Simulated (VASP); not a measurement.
Input of a VASP 6.6.1 run:

Contents of POSCAR:

```
SnSO
1.0
    3.3271577675      0.0000000000      0.0000000000
   -1.6635788838      2.8814031491      0.0000000000
    0.0000000000      0.0000000000     29.5065667984
Sn O S
1 1 1
Direct
    0.3333333333      0.6666666667      0.3117137729
    0.6666666667      0.3333333333      0.3486694402
    0.6666666667      0.3333333333      0.2546673308
```

The input INCAR.step1:

```
SYSTEM = SnSO
ALGO = Normal
DIPOL = 0.5 0.5 0.305
EDIFF = 1E-4
ENCUT = 520
GGA = PE
IDIPOL = 3
ISMEAR = -1
LASPH = .TRUE.
LCHARG = .FALSE.
LDIPOL = .TRUE.
LREAL = .FALSE.
LWAVE = .TRUE.
NBANDS = 20
NELM = 60
PREC = Accurate
SIGMA = 0.02
```

INCAR.step2

```
SYSTEM = SnSO
ALGO = Normal
DIPOL = 0.5 0.5 0.305
EDIFF = 1E-7
ENCUT = 520
IDIPOL = 3
ISIF = 2
ISMEAR = -1
ISTART = 1
LASPH = .TRUE.
LCHARG = .FALSE.
LDIPOL = .TRUE.
LMIXTAU = .TRUE.
LREAL = .FALSE.
LWAVE = .FALSE.
METAGGA = R2SCAN
NBANDS = 20
NELM = 60
PREC = Accurate
SIGMA = 0.02
```

Contents of KPOINTS:

```
k-points
0
G
  12 12 1
  0 0 0
```

Potentials or basis: VASP PAW PBE potentials, release 64 (Sn_d, O, S).

The run is started by

```console
$ cat potpaw_PBE.64/Sn_d/POTCAR potpaw_PBE.64/O/POTCAR potpaw_PBE.64/S/POTCAR > POTCAR
$ cp INCAR.step1 INCAR
$ mpirun -np 1 vasp_std > vasp.out
$ cp INCAR.step2 INCAR
$ mpirun -np 1 vasp_std > vasp.out
```

Problem. Predict the largest force.

Solution. 0.090 eV/Å.

Problem. Estimate the band gap on the k mesh.

Solution. Zero (filled and empty bands touch).

Forces in eV/Å, atoms in the order of the input:
```
Sn   0.000  0.000 -0.090
O    0.000  0.000  0.080
S    0.000  0.000  0.010
```

Caveat: the PAW data sets were made with another functional, which shifts forces and pressure a little; spin-orbit coupling is left out, which moves the levels of the heavy elements.

Time and hardware: the r2SCAN single point behind this (3 atoms in its input) took 16 min (wall time) on one MPI rank of AMD EPYC 9755. The host was shared with other jobs, which can slow a run.
